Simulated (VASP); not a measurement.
# Sn (P6_3/mmc) in VASP: single point with PBEsol

Aim: the single point of Sn with PBEsol.

All numbers are computed with VASP 6.6.1; they aren't measurements. Logs are shortened: lines on timing, memory, paths and dates and some standing lists are left out, and cuts for length are marked.

### Step 1. The cell of the first run

The structure is hexagonal, space group P6_3/mmc (No. 194). The conventional cell has a = 4.610 Å, b = 4.610 Å, c = 7.580 Å, α = 90.00°, β = 90.00°, γ = 120.00°. Sn (site symmetry 3m) has 4 Sn at 2.83 to 2.84 Å within 3.7 Å.

This isn't the form of Sn at room conditions, which is tetragonal (white tin).

### Step 2. Single point, PBEsol

File INCAR:

```
SYSTEM = Sn
PREC = Accurate
ENCUT = 520
EDIFF = 1E-6
ISMEAR = 0
SIGMA = 0.1
LREAL = .False.
LASPH = .True.
NELM = 60
ALGO = Fast
ISIF = 2
LWAVE = .False.
LCHARG = .False.
GGA = PS
NBANDS = 36
```

File KPOINTS:

```
Automatic mesh
0
Gamma
  12 12 6
  0 0 0
```

File POSCAR:

```
Sn
1.0
    4.6104866497      0.0000000000      0.0000000000
   -2.3052433249      3.9927985624      0.0000000000
    0.0000000000      0.0000000000      7.5802769672
Sn
4
Direct
    0.6666666667      0.3333333333      0.0626697236
    0.3333333333      0.6666666667      0.5626697236
    0.6666666667      0.3333333333      0.4373302764
    0.3333333333      0.6666666667      0.9373302764
```

Potentials or basis: VASP PAW PBE potentials, release 64 (Sn_d).

On the command line:

```bash
$ cat potpaw_PBE.64/Sn_d/POTCAR > POTCAR
$ mpirun -np 1 vasp_std > vasp.out
```

OUTCAR:

```text
SYSTEM = Sn
   PREC = Accurate
   ENCUT = 520
   EDIFF = 1E-6
   ISMEAR = 0
   LREAL = .False.
   LASPH = .True.
   NELM = 60
   ISIF = 2
   GGA = PS

 ion  position               nearest neighbor table
   1  0.667  0.333  0.063-   4 2.83   4 2.83   4 2.83   3 2.84
   2  0.333  0.667  0.563-   3 2.83   3 2.83   3 2.83   4 2.84
   3  0.667  0.333  0.437-   2 2.83   2 2.83   2 2.83   1 2.84
   4  0.333  0.667  0.937-   1 2.83   1 2.83   1 2.83   2 2.84

  LATTYP: Found a hexagonal cell.
 ALAT       =     4.6104866497
 C/A-ratio  =     1.6441381449

  Lattice vectors:

 A1 = (   4.6104866497,   0.0000000000,   0.0000000000)
 A2 = (  -2.3052433249,   3.9927985624,   0.0000000000)
 A3 = (   0.0000000000,   0.0000000000,   7.5802769672)

Analysis of symmetry for initial positions (statically):
=====================================================================
 Subroutine PRICEL returns:
 Original cell was already a primitive cell.

 Routine SETGRP: Setting up the symmetry group for a
 hexagonal supercell.

 Subroutine GETGRP returns: Found 24 space group operations
 (whereof 12 operations were pure point group operations)
 out of a pool of 24 trial point group operations.

The static configuration has the point symmetry D_3d.
 The point group associated with its full space group is D_6h.

Analysis of symmetry for dynamics (positions and initial velocities):
=====================================================================
 Subroutine PRICEL returns:
 Original cell was already a primitive cell.

 Routine SETGRP: Setting up the symmetry group for a
 hexagonal supercell.

 Subroutine GETGRP returns: Found 24 space group operations
 (whereof 12 operations were pure point group operations)
 out of a pool of 24 trial point group operations.

The dynamic configuration has the point symmetry D_3d.
 The point group associated with its full space group is D_6h.

 Subroutine INISYM returns: Found 24 space group operations
 (whereof 12 operations are pure point group operations),
 and found     1 'primitive' translations

----------------------------------------------------------------------------------------

                                     Primitive cell

  volume of cell :     139.5434

  direct lattice vectors                    reciprocal lattice vectors
     4.610486650  0.000000000  0.000000000     0.216896843  0.125225451  0.000000000
    -2.305243325  3.992798562  0.000000000     0.000000000  0.250450902  0.000000000
     0.000000000  0.000000000  7.580276967     0.000000000  0.000000000  0.131921301

  length of vectors
     4.610486650  4.610486650  7.580276967     0.250450902  0.250450902  0.131921301

  position of ions in fractional coordinates (direct lattice)
     0.666666667  0.333333333  0.062669724
     0.333333333  0.666666667  0.562669724
     0.666666667  0.333333333  0.437330276
     0.333333333  0.666666667  0.937330276

  ion indices of the primitive-cell ions
   primitive index   ion index
                 1           1
                 2           2
                 3           3
                 4           4

----------------------------------------------------------------------------------------

 KPOINTS: Automatic mesh

Automatic generation of k-mesh.
 Grid dimensions read from file:
 generate k-points for:   12   12    6

 Generating k-lattice:

  Cartesian coordinates                     Fractional coordinates (reciprocal lattice)
     0.018074737  0.010435454  0.000000000     0.083333333  0.000000000  0.000000000
     0.000000000  0.020870908  0.000000000     0.000000000  0.083333333  0.000000000
     0.000000000  0.000000000  0.021986884     0.000000000  0.000000000  0.166666667

  Length of vectors
     0.020870908  0.020870908  0.021986884

  Shift w.r.t. Gamma in fractional coordinates (k-lattice)
     0.000000000  0.000000000  0.000000000

 Subroutine IBZKPT returns following result:
 ===========================================

 Found     76 irreducible k-points:

 Following reciprocal coordinates:
            Coordinates               Weight
  0.000000  0.000000  0.000000      1.000000
  0.083333 -0.000000  0.000000      6.000000
  0.166667 -0.000000  0.000000      6.000000
  0.250000  0.000000  0.000000      6.000000
  0.333333  0.000000  0.000000      6.000000
  0.416667  0.000000  0.000000      6.000000
[... 16 lines left out ...]
  0.250000  0.000000  0.166667     12.000000
  0.333333  0.000000  0.166667     12.000000
 [... further k-points ...]
   k-points           NKPTS =     76   k-points in BZ     NKDIM =     76   number of bands    NBANDS=     36
   number of dos      NEDOS =    301   number of ions     NIONS =      4
   total plane-waves  NPLWV =  72576
   dimension x,y,z NGX =    36 NGY =   36 NGZ =   56
   dimension x,y,z NGXF=    72 NGYF=   72 NGZF=  112
   ions per type =               4
   NGX,Y,Z   is equivalent  to a cutoff of  12.98, 12.98, 12.28 a.u.
   NGXF,Y,Z  is equivalent  to a cutoff of  25.96, 25.96, 24.56 a.u.
 SYSTEM =  Sn
   PREC   = accura    normal or accurate (medium, high low for compatibility)
   ISTART =      0    job   : 0-new  1-cont  2-samecut
   ICHARG =      2    charge: 1-file 2-atom 10-const
   ISPIN  =      1    spin polarized calculation?
   LNONCOLLINEAR =      F non collinear calculations
   LSORBIT =      F    spin-orbit coupling
   LASPH  =      T    aspherical Exc in radial PAW
   ENCUT  =  520.0 eV  38.22 Ry    6.18 a.u.   8.57  8.57 14.09*2*pi/ulx,y,z
   NELM   =     60;   NELMIN=  2; NELMDL= -5     # of ELM steps
   EDIFF  = 0.1E-05   stopping-criterion for ELM
   LREAL  =      F    real-space projection
   EDIFFG = 0.1E-04   stopping-criterion for IOM
   NSW    =      0    number of steps for IOM
   IBRION =     -1    ionic relax: 0-MD 1-quasi-New 2-CG
   NFREE  =      0    steps in history (QN), initial steepest desc. (CG)
   ISIF   =      2    stress and relaxation
   ISYM   =      2    0-nonsym 1-usesym 2-fastsym
   POTIM  = 0.5000    time-step for ionic-motion
   TEBEG  =    0.0;   TEEND  =   0.0 temperature during run
   PSTRESS=    0.0 pullay stress
   NELECT =      56.0000    total number of electrons
   NUPDOWN=      -1.0000    fix difference up-down
   EMIN   =  10.00;   EMAX   =-10.00  energy-range for DOS
   EFERMI =   0.00;   METHOD = LEGACY
   ISMEAR =     0;   SIGMA  =   0.10  broadening in eV -4-tet -1-fermi 0-gaus
   EFERMI_NEDOS =   21; number of points for ismear=-14 and -15
   IALGO  =     68    algorithm
   IMIX   =      4    mixing-type and parameters
     AMIX     =   0.40;   BMIX     =  1.00
     AMIX_MAG =   1.60;   BMIX_MAG =  1.00
  volume/ion in A,a.u.               =      34.89       235.42
  Fermi-wavevector in a.u.,A,eV,Ry     =   1.207539  2.281917 19.839334  1.458150
  Thomas-Fermi vector in A             =   2.343173
   LORBIT       =      0    0 simple, 1 ext, 2 COOP (PROOUT), +10 PAW based schemes
   GGA     = PS    functional components
   LHFCALC =     F    Hartree Fock is set to
   AEXX    =    0.0000 exact exchange contribution
   IVDW    =     0    specifies the selected vdW correction
   LEPSILON=     F    determine dielectric tensor
   LRPA    =     F    only Hartree local field effects (RPA)
 non-spin polarized calculation
 RMM-DIIS sequential band-by-band and
 Gauss-broadening in eV      SIGMA  =   0.10
  energy-cutoff  :      520.00
  volume of cell :      139.54
 maximum number of plane-waves:      3791
 NGX is ok and might be reduce to    36
   NGX = 17   NGY = 17   NGZ = 29

 number of electron      56.0000001 magnetization

 Free energy of the ion-electron system (eV)
  ---------------------------------------------------
  ext. energy  EPLUGINS =         0.00000000
  ---------------------------------------------------
  free energy    TOTEN  =       -16.87245400 eV

  energy without entropy =      -16.87157948  energy(sigma->0) =      -16.87201674

 E-fermi :   5.3538     XC(G=0):  -8.9669

 val. band max:        5.3345817008   @ k =   0.0833  -0.0000   0.0000
 cond. band min:       5.4661177408   @ k =   0.0000   0.0000   0.0000
 fundamental gap:      0.1315360400
 Fermi energy:         5.3537802299

 k-point     1 :       0.0000    0.0000    0.0000
  band No.  band energies     occupation
      1     -16.3350      2.00000
      2     -16.3350      2.00000
      3     -16.2839      2.00000
      4     -16.2831      2.00000
      5     -16.2831      2.00000
      6     -16.2611      2.00000
[... 28 lines left out ...]
     35       9.0839      0.00000
     36      10.0014      0.00000

 k-point     2 :       0.0833   -0.0000    0.0000
  band No.  band energies     occupation
      1     -16.3414      2.00000
      2     -16.3370      2.00000
      3     -16.2894      2.00000
      4     -16.2867      2.00000
      5     -16.2829      2.00000
      6     -16.2526      2.00000
[... 28 lines left out ...]
     35       9.3264      0.00000
     36      10.3615      0.00000

 k-point     3 :       0.1667   -0.0000    0.0000
  band No.  band energies     occupation
      1     -16.3526      2.00000
      2     -16.3416      2.00000
      3     -16.3007      2.00000
      4     -16.2947      2.00000
      5     -16.2811      2.00000
      6     -16.2389      2.00000
[... 28 lines left out ...]
     35       9.9576      0.00000
     36      10.1949      0.00000

 k-point     4 :       0.2500    0.0000    0.0000
  band No.  band energies     occupation
      1     -16.3604      2.00000
      2     -16.3459      2.00000
      3     -16.3133      2.00000
      4     -16.3032      2.00000
      5     -16.2754      2.00000
      6     -16.2281      2.00000
[... 28 lines left out ...]
     35      10.3612      0.00000
     36      10.8247      0.00000

 k-point     5 :       0.3333    0.0000    0.0000
  band No.  band energies     occupation
      1     -16.3625      2.00000
      2     -16.3488      2.00000
      3     -16.3257      2.00000
      4     -16.3097      2.00000
      5     -16.2652      2.00000
      6     -16.2203      2.00000
[... 655 lines left out ...]
 k-point    22 :       0.1667   -0.0000    0.1667
  band No.  band energies     occupation
      1     -16.3490      2.00000
      2     -16.3391      2.00000
      3     -16.2994      2.00000
      4     -16.2992      2.00000
      5     -16.2847      2.00000
      6     -16.2410      2.00000
[... 28 lines left out ...]
     35       9.7937      0.00000
     36      10.5033      0.00000

 k-point    23 :       0.2500    0.0000    0.1667
  band No.  band energies     occupation
      1     -16.3563      2.00000
      2     -16.3436      2.00000
      3     -16.3110      2.00000
      4     -16.3069      2.00000
      5     -16.2791      2.00000
      6     -16.2299      2.00000
[... 28 lines left out ...]
     35      10.4016      0.00000
     36      10.6186      0.00000

 k-point    24 :       0.3333    0.0000    0.1667
  band No.  band energies     occupation
      1     -16.3581      2.00000
      2     -16.3466      2.00000
      3     -16.3224      2.00000
      4     -16.3130      2.00000
      5     -16.2689      2.00000
      6     -16.2216      2.00000
[... 28 lines left out ...]
     35      10.9193      0.00000
     36      11.4900      0.00000

 [... further k-points ...]
[... 5 lines left out ...]
  --------------------------------------------------------------------------------------
  -------------------------------------------------------------------------------------
  Total       -0.1030083     -0.1030083     -0.1036258      0.0000000      0.0000000      0.0000000
  in kB       -1.1826970     -1.1826970     -1.1897873      0.0000000      0.0000000      0.0000000
  external PRESSURE =      -1.1850604 kB  Pullay stress =       0.0000000 kB

 VOLUME and BASIS-vectors are now :
 -----------------------------------------------------------------------------
  energy-cutoff  :      520.00
  volume of cell :      139.54
      direct lattice vectors                 reciprocal lattice vectors
     4.610486650  0.000000000  0.000000000     0.216896843  0.125225451  0.000000000
    -2.305243325  3.992798562  0.000000000     0.000000000  0.250450902  0.000000000
     0.000000000  0.000000000  7.580276967     0.000000000  0.000000000  0.131921301

 POSITION                                       TOTAL-FORCE (eV/Angst)
 -----------------------------------------------------------------------------------
      2.30524      1.33093      0.47505         0.000000     -0.000000     -0.000493
     -0.00000      2.66187      4.26519        -0.000000     -0.000000     -0.000493
      2.30524      1.33093      3.31508         0.000000      0.000000      0.000493
     -0.00000      2.66187      7.10522        -0.000000      0.000000      0.000493
 -----------------------------------------------------------------------------------
    total drift:                               -0.000000     -0.000000      0.000000

  FREE ENERGIE OF THE ION-ELECTRON SYSTEM (eV)
  ---------------------------------------------------
  free  energy   TOTEN  =       -16.8724540033 eV

  energy  without entropy=      -16.8715794816  energy(sigma->0) =      -16.87201674
```

Wall time 7.3 min (1 thread of AMD EPYC 7R43 (Zen 3), shared host); peak memory 0.39 GiB.

Results:

```yaml
Free_energy: -16.8725 eV
Pressure: -0.1 GPa
Band_gap_on_the_k_mesh: zero (bands 28 and 29 overlap by 0.06 eV)
```

Levels at points of the mesh, in eV from the Fermi level:
```csv
k point,band 25,band 26,band 27,band 28,band 29,band 30,band 31,band 32
"(0.00, 0.00, 0.00)",-1.20,-0.84,-0.36,-0.07,0.11,0.11,1.90,1.90
"(0.50, 0.00, 0.00)",-3.60,-2.47,-2.17,-1.17,0.51,1.12,3.04,3.14
"(0.00, 0.00, 0.50)",-0.69,-0.69,-0.69,-0.69,0.25,0.25,2.81,2.81
"(0.50, 0.00, 0.50)",-2.05,-2.05,-1.94,-1.94,0.38,0.38,1.85,1.85
```

Caveat: the PAW data sets were made with another functional, which shifts forces and pressure a little; spin-orbit coupling is left out, which moves the levels of the heavy elements.
